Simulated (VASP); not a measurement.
A run of VASP 6.6.1 is set up as follows.

INCAR

```
  ALGO = Normal
  EDIFF = 1E-6
  ENCUT = 500
  GGA_COMPAT = F
  ISIF = 2
  ISMEAR = -4
  LASPH = T
  LCHARG = F
  LREAL = F
  LWAVE = F
  NBANDS = 11
  NELM = 120
  PREC = Accurate
  SIGMA = 0.05
```

The input KPOINTS:

```
k-points
0
Gamma
  12 12 12
```

File POSCAR:

```
Si
1.0
    0.0000000000      2.8697210673      2.3921994817
    2.8697210673      0.0000000000      2.3921994817
    2.8697210673      2.8697210673      0.0000000000
Si
2
Direct
    0.5000000000      0.5000000000      0.5000000000
    0.7500000000      0.7500000000      0.7500000000
```

Potentials or basis: VASP PAW LDA potentials, release 64 (Si).

Launch:

```console
$ cat potpaw_LDA.64/Si/POTCAR > POTCAR
$ mpirun -np 1 vasp_std > vasp.out
```

Q: What does it give for the pressure?

A: -1.3 GPa.

Q: What does it give for the band gap on the k mesh?

A: Zero (bands 4 and 5 overlap by 1.33 eV).

Stress tensor (GPa, compression positive):
```
-4.97  0.00  0.00
 0.00 -4.97  0.00
 0.00  0.00  5.95
```

Caveat: the stress differs along the axes, from -5 to 6 GPa; tetrahedron occupations give inexact forces and stress in metals.

The LDA single point behind this (2 atoms in its input) took 70 s of wall time on one MPI rank of Intel Xeon (Emerald Rapids). The host was shared, so the time is rough.
